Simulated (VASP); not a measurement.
# Rh (Pm-3m) in VASP: a series of runs, part 2 of 2

VASP 6.6.1.

## Step 3: Relaxation of cell and atoms, PBEsol, target pressure 52 GPa, at which the enthalpy is minimised

This run uses another cell than the first one, of 12.62 Å³/atom.

Contents of INCAR:

```
ALGO     = Normal         # electronic algorithm
EDIFF    = 1E-7           # SCF threshold, eV
EDIFFG   = -0.005         # ionic threshold
ENCUT    = 500            # plane-wave cutoff, eV
GGA      = PS             # functional
GGA_COMPAT= False        
IBRION   = 2              # ionic algorithm
ISIF     = 3              # what is computed and relaxed
ISMEAR   = -1             # smearing method
LASPH    = True           # aspherical terms in the spheres
LCHARG   = False          # write CHGCAR
LREAL    = False          # projectors in reciprocal space
LWAVE    = False          # write WAVECAR
NELM     = 120            # most SCF steps
NELMIN   = 4            
NSW      = 60             # ionic steps
PREC     = Accurate       # precision mode
PSTRESS  = 520.0        
SIGMA    = 0.08           # smearing width, eV
```

Contents of KPOINTS:

```
k-points
0
Gamma
  16 16 16
```

Contents of POSCAR:

```
Rh
1.0
    2.3281988261      0.0000000000      0.0000000000
    0.0000000000      2.3281988261      0.0000000000
    0.0000000000      0.0000000000      2.3281988261
Rh
1
Direct
    0.0000000000      0.0000000000      0.0000000000
```

Potentials or basis: VASP PAW PBE potentials, release 64 (Rh_pv).

Run with:

```sh
cat potpaw_PBE.64/Rh_pv/POTCAR > POTCAR
mpirun -np 1 vasp_std > vasp.out
```

OUTCAR:

```text
EDIFF = 1E-7
   EDIFFG = -0.005
   ENCUT = 500
   GGA = PS
   IBRION = 2
   ISIF = 3
   ISMEAR = -1
   LASPH = True
   LREAL = False
   NELM = 120
   NELMIN = 4
   NSW = 60
   PREC = Accurate
   PSTRESS = 520.0

 ion  position               nearest neighbor table
   1  0.000  0.000  0.000-

  LATTYP: Found a simple cubic cell.
 ALAT       =     2.3281988261

  Lattice vectors:

 A1 = (   2.3281988261,   0.0000000000,   0.0000000000)
 A2 = (   0.0000000000,   2.3281988261,   0.0000000000)
 A3 = (   0.0000000000,   0.0000000000,   2.3281988261)

Analysis of symmetry for initial positions (statically):
=====================================================================
 Subroutine PRICEL returns:
 Original cell was already a primitive cell.

 Routine SETGRP: Setting up the symmetry group for a
 simple cubic supercell.

 Subroutine GETGRP returns: Found 48 space group operations
 (whereof 48 operations were pure point group operations)
 out of a pool of 48 trial point group operations.

The static configuration has the point symmetry O_h .

Analysis of symmetry for dynamics (positions and initial velocities):
=====================================================================
 Subroutine PRICEL returns:
 Original cell was already a primitive cell.

 Routine SETGRP: Setting up the symmetry group for a
 simple cubic supercell.

 Subroutine GETGRP returns: Found 48 space group operations
 (whereof 48 operations were pure point group operations)
 out of a pool of 48 trial point group operations.

The dynamic configuration has the point symmetry O_h .

 Subroutine INISYM returns: Found 48 space group operations
 (whereof 48 operations are pure point group operations),
 and found     1 'primitive' translations

----------------------------------------------------------------------------------------

                                     Primitive cell

  volume of cell :      12.6200

  direct lattice vectors                    reciprocal lattice vectors
     2.328198826  0.000000000  0.000000000     0.429516581  0.000000000  0.000000000
[... 127 lines left out ...]
 Free energy of the ion-electron system (eV)
  ---------------------------------------------------
  ext. energy  EPLUGINS =         0.00000000
  ---------------------------------------------------
  free energy    TOTEN  =        -6.67565269 eV

  energy without entropy =       -6.64913701  energy(sigma->0) =       -6.66239485

------------------------ aborting loop because EDIFF is reached ----------------------------------------

  FORCE on cell =-STRESS in cart. coord.  units (eV):
  Direction    XX          YY          ZZ          XY          YZ          ZX
  --------------------------------------------------------------------------------------
  -------------------------------------------------------------------------------------
  Total        6.0878386      6.0878386      6.0878386      0.0000000      0.0000000      0.0000000
  in kB      772.8825732    772.8825732    772.8825732      0.0000000      0.0000000      0.0000000
  external PRESSURE =     252.8825732 kB  Pullay stress =     520.0000000 kB
[... 24 lines left out ...]
--------------------------------------- Ionic step        2  -------------------------------------------

 number of electron      14.9999994 magnetization

 E-fermi :   8.7240     XC(G=0): -12.8875

 val. band max:        8.7124617212   @ k =   0.5000   0.0000   0.0000
 cond. band min:       8.7295165858   @ k =   0.5000   0.4375   0.3125
 fundamental gap:      0.0170548647
 Fermi energy:         8.7240008510

 k-point     1 :       0.0000    0.0000    0.0000
  band No.  band energies     occupation
      1     -37.1952      2.00000
      2     -37.1952      2.00000
      3     -37.1952      2.00000
      4       2.0479      2.00000
      5       3.7849      2.00000
      6       3.7849      2.00000
      7       9.4745      0.00017
      8       9.4745      0.00017
      9       9.4745      0.00017
     10      25.3159      0.00000
     11      25.3159      0.00000
[... 391 lines left out ...]
  energy  without entropy=       -6.9351788387  energy(sigma->0) =       -6.94968336

  enthalpy is  TOTEN    =        -2.6288450145 eV   P V=        4.3353428677

[... ionic steps 4 to 13 ...]

--------------------------------------- Ionic step       14  -------------------------------------------

 number of electron      14.9999988 magnetization

------------------------ aborting loop because EDIFF is reached ----------------------------------------
[... 69 lines left out ...]
--------------------------------------- Ionic step       16  -------------------------------------------

 number of electron      14.9999988 magnetization

 Free energy of the ion-electron system (eV)
  ---------------------------------------------------
  ext. energy  EPLUGINS =         0.00000000
  ---------------------------------------------------
  free energy    TOTEN  =        -6.93985554 eV

  energy without entropy =       -6.91111149  energy(sigma->0) =       -6.92548352

 E-fermi :  12.5599     XC(G=0): -14.2842

 val. band max:       12.5291078053   @ k =   0.1875   0.1875   0.0625
 cond. band min:      12.5834198135   @ k =   0.5000   0.3125   0.1250
 fundamental gap:      0.0543120082
 Fermi energy:        12.5599254576

 k-point     1 :       0.0000    0.0000    0.0000
  band No.  band energies     occupation
      1     -33.6937      2.00000
      2     -33.6937      2.00000
      3     -33.6937      2.00000
      4       4.3358      2.00000
      5       5.7706      2.00000
      6       5.7706      2.00000
      7      13.6740      0.00000
      8      13.6740      0.00000
      9      13.6740      0.00000
     10      30.8293      0.00000
     11      30.8293      0.00000
[... 354 lines left out ...]
  energy  without entropy=       -6.9111114936  energy(sigma->0) =       -6.92548352

  enthalpy is  TOTEN    =        -2.6294856550 eV   P V=        4.3103698820

 reached required accuracy - stopping structural energy minimisation
```

OSZICAR:

```text
N       E                     dE             d eps       ncg     rms          rms(c)
DAV:   1     0.110871630590E+03    0.11087E+03   -0.92438E+03  3657   0.144E+03
DAV:   2    -0.555734092198E+01   -0.11643E+03   -0.11103E+03  3768   0.384E+02
[... 113 lines left out ...]
  15 F= -.26294852E+01 E0= -.26151204E+01  d E =-.406917E-05
       N       E                     dE             d eps       ncg     rms          rms(c)
DAV:   1    -0.693988394356E+01   -0.13807E-02   -0.44183E-04  3711   0.352E-01    0.439E-02
DAV:   2    -0.693985657291E+01    0.27371E-04   -0.66451E-05  3711   0.123E-01    0.735E-03
DAV:   3    -0.693985593270E+01    0.64021E-06   -0.13456E-06  4035   0.159E-02    0.360E-03
DAV:   4    -0.693985551609E+01    0.41661E-06   -0.26758E-07  3545   0.643E-03    0.244E-04
DAV:   5    -0.693985553693E+01   -0.20843E-07   -0.56461E-09  1815   0.113E-03
  16 F= -.26294857E+01 E0= -.26151136E+01  d E =-.451110E-05
```

Run time: 1.7 min. Hardware: 1 thread of Intel Xeon 8481C, shared host; peak memory 0.15 GiB.

Results:

- Free energy: -6.9399 eV
- Relaxed volume: 13.28 Å³/atom
- Relaxed cell: a = 2.368 Å, b = 2.368 Å, c = 2.368 Å, α = 90.00°, β = 90.00°, γ = 90.00°
- Space group after relaxing (to 0.1 Å): Pm-3m (No. 221)
- Energy change on relaxing (the run minimises the enthalpy): -264.2 meV/atom
- Ionic steps: 16
- Pressure after relaxing: 52.0 GPa
- Band gap on the k mesh: zero (an odd number of electrons rules out a gap without spin polarisation)

The path:
```csv
step,energy change (eV),largest force (eV/Å),pressure (GPa),volume (Å³)
1,0.0000,0.0000,77.29,12.62
2,-0.5470,0.0000,-11.80,16.62
3,-0.2885,0.0000,49.40,13.36
4,-0.2653,0.0000,51.85,13.28
5,-0.2609,0.0000,52.29,13.27
6,-0.2611,0.0000,52.28,13.27
7,-0.2615,0.0000,52.23,13.27
8,-0.2615,0.0000,52.23,13.27
9,-0.2615,0.0000,52.23,13.27
10,-0.2615,0.0000,52.23,13.27
11,-0.2616,0.0000,52.23,13.27
12,-0.2617,0.0000,52.22,13.27
13,-0.2618,0.0000,52.20,13.27
14,-0.2622,0.0000,52.16,13.27
15,-0.2629,0.0000,52.09,13.28
16,-0.2642,0.0000,51.96,13.28
```

Final structure:
```yaml
crystal:
  lattice:
    - [2.36814, 0.00000, 0.00000]
    - [0.00000, 2.36814, 0.00000]
    - [0.00000, 0.00000, 2.36814]
  atoms:
    - { symbol: Rh, position: [0.00000, 0.00000, 0.00000] }
```

Caveat: the cell is relaxed towards a set pressure, so the run minimises the enthalpy, not the energy; the PAW data sets were made with another functional, which shifts forces and pressure a little.

## Step 4: Relaxation of cell and atoms, PBEsol, target pressure 52 GPa, at which the enthalpy is minimised

Contents of INCAR:

```
SYSTEM = Rh
PREC = Accurate
ENCUT = 500
EDIFF = 1E-7
ISMEAR = -1
SIGMA = 0.08
LREAL = .False.
LASPH = .True.
NELM = 120
ALGO = Normal
ISIF = 3
LWAVE = .False.
LCHARG = .False.
GGA = PS
IBRION = 2
NSW = 32
EDIFFG = -0.005
PSTRESS = 520.0
GGA_COMPAT = .False.
NELMIN = 4
```

Contents of KPOINTS:

```
Automatic mesh
0
Gamma
  16 16 16
  0 0 0
```

Contents of POSCAR:

```
Rh
1.0
    2.3673200456      0.0000000000      0.0000000000
    0.0000000000      2.3673200456      0.0000000000
    0.0000000000      0.0000000000      2.3673200456
Rh
1
Direct
    0.0000000000      0.0000000000      0.0000000000
```

Run with:

```sh
cat potpaw_PBE.64/Rh_pv/POTCAR > POTCAR
mpirun -np 1 vasp_std > vasp.out
```

Wall time 34 s (1 thread of Intel Xeon 8481C, shared host); peak memory 0.14 GiB.

The run converged. Its results:

- Free energy: -6.9395 eV
- Relaxed volume: 13.28 Å³/atom
- Relaxed cell: a = 2.368 Å, b = 2.368 Å, c = 2.368 Å, α = 90.00°, β = 90.00°, γ = 90.00°
- Space group after relaxing (to 0.1 Å): Pm-3m (No. 221)
- Energy change on relaxing (the run minimises the enthalpy): -3.9 meV/atom
- Ionic steps: 3
- Pressure after relaxing: 52.0 GPa
- Band gap on the k mesh: zero (an odd number of electrons rules out a gap without spin polarisation)

Step by step:
```csv
step,energy change (eV),largest force (eV/Å),pressure (GPa),volume (Å³)
1,0.0000,0.0000,52.41,13.27
2,-0.0207,0.0000,50.25,13.33
3,-0.0039,0.0000,52.01,13.28
```

Final structure:
```cif
data_structure
_symmetry_space_group_name_H-M 'P 1'
_symmetry_Int_Tables_number 1
_cell_length_a 2.3680
_cell_length_b 2.3680
_cell_length_c 2.3680
_cell_angle_alpha 90.000
_cell_angle_beta 90.000
_cell_angle_gamma 90.000
_cell_volume 13.28
loop_
_atom_site_label
_atom_site_type_symbol
_atom_site_fract_x
_atom_site_fract_y
_atom_site_fract_z
_atom_site_occupancy
Rh1 Rh 0.00000 0.00000 0.00000 1
```

Levels at points of the mesh, in eV from the Fermi level:
| k point | band 4 | band 5 | band 6 | band 7 | band 8 | band 9 | band 10 | band 11 |
| --- | --- | --- | --- | --- | --- | --- | --- | --- |
| (0.00, 0.00, 0.00) | -8.23 | -6.79 | -6.79 | 1.11 | 1.11 | 1.11 | 18.27 | 18.27 |
| (0.50, 0.00, 0.00) | -5.95 | -5.45 | -1.85 | -1.85 | -0.59 | 1.41 | 7.91 | 17.65 |
| (0.50, 0.50, 0.00) | -7.59 | -4.71 | -1.27 | -1.27 | 3.24 | 6.15 | 6.15 | 14.84 |
| (0.50, 0.50, 0.50) | -6.05 | -6.05 | -6.05 | 3.43 | 3.43 | 9.49 | 14.19 | 14.19 |

Caveat: the cell is relaxed towards a set pressure, so the run minimises the enthalpy, not the energy; the PAW data sets were made with another functional, which shifts forces and pressure a little.

## Step 5: Summary

```tsv
task	cell	gap on the mesh (eV)	pressure (GPa)
single point	a = 2.367 Å, 1 atom	none	52.4
relaxation of cell and atoms	relaxed to 52 GPa from a = 2.328 Å, 1 atom	none	52.0
relaxation of cell and atoms	relaxed to 52 GPa from a = 2.367 Å, 1 atom	none	52.0
```

Alike in all rows: level PBEsol; potentials or basis VASP PAW PBE potentials, release 64 (Rh_pv); no spin polarisation; k mesh 16 × 16 × 16; cutoff (eV) 500; smearing fermi-dirac 0.08 eV.

Caveats: the PAW data sets were made with another functional, which shifts forces and pressure a little; the cell is relaxed towards a set pressure, so the run minimises the enthalpy, not the energy (at least some runs); the cell stands under pressure (at least some runs).

Total energies depend on the potentials used, so only differences within one code and one set of settings carry meaning.

The gap in the log of VASP goes by the Fermi energy; the results here count the filled bands.